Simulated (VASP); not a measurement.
Here is a VASP 6.6.1 calculation.

The input POSCAR:

```
HfBe2
1.0
    3.8292359667      0.0000000000      0.0000000000
   -1.9146179834      3.3162125710      0.0000000000
    0.0000000000      0.0000000000      3.2116747837
Hf Be
1 2
Direct
    0.0000000000      0.0000000000      0.0000000000
    0.3333333333      0.6666666667      0.5000000000
    0.6666666667      0.3333333333      0.5000000000
```

The input INCAR.step1:

```
SYSTEM = HfBe2
  PREC = Accurate
  ENCUT = 660
  ISMEAR = 1
  SIGMA = 0.15
  LREAL = .FALSE.
  LASPH = .TRUE.
  NELM = 120
  NBANDS = 14
  GGA = PE
  ALGO = Normal
  EDIFF = 1E-5
  LWAVE = .TRUE.
  LCHARG = .FALSE.
  GGA_COMPAT = .FALSE.
```

Contents of INCAR.step2:

```
SYSTEM = HfBe2
  PREC = Accurate
  ENCUT = 660
  EDIFF = 1E-6
  ISMEAR = 1
  SIGMA = 0.15
  LREAL = .FALSE.
  LASPH = .TRUE.
  NELM = 120
  ALGO = Normal
  ISIF = 2
  LWAVE = .FALSE.
  LCHARG = .FALSE.
  METAGGA = R2SCAN
  LMIXTAU = .TRUE.
  NBANDS = 14
  ISTART = 1
  GGA_COMPAT = .FALSE.
```

The input KPOINTS:

```
Automatic mesh
0
G
  7 7 7
  0 0 0
```

Potentials or basis: VASP PAW PBE potentials, release 64 (Hf_pv, Be).

The run is started by

```sh
$ cat potpaw_PBE.64/Hf_pv/POTCAR potpaw_PBE.64/Be/POTCAR > POTCAR
$ cp INCAR.step1 INCAR
$ mpirun -np 1 vasp_std > vasp.out
$ cp INCAR.step2 INCAR
$ mpirun -np 1 vasp_std > vasp.out
```

Problem. Estimate the pressure.

Solution. -5.1 GPa.

Problem. Estimate the band gap on the k mesh.

Solution. Zero (bands 7 and 8 overlap by 2.78 eV).

Stress tensor (GPa, compression positive):
```
-4.79  0.00  0.00
 0.00 -4.79  0.00
 0.00  0.00 -5.70
```

Caveat: the cell stands under tension; the PAW data sets were made with another functional, which shifts forces and pressure a little; spin-orbit coupling is left out, which moves the levels of the heavy elements.

The r2SCAN single point behind this (3 atoms in its input) needed 70 s of wall time on one MPI rank of Intel Xeon 8481C. The host was shared, so the time is rough.
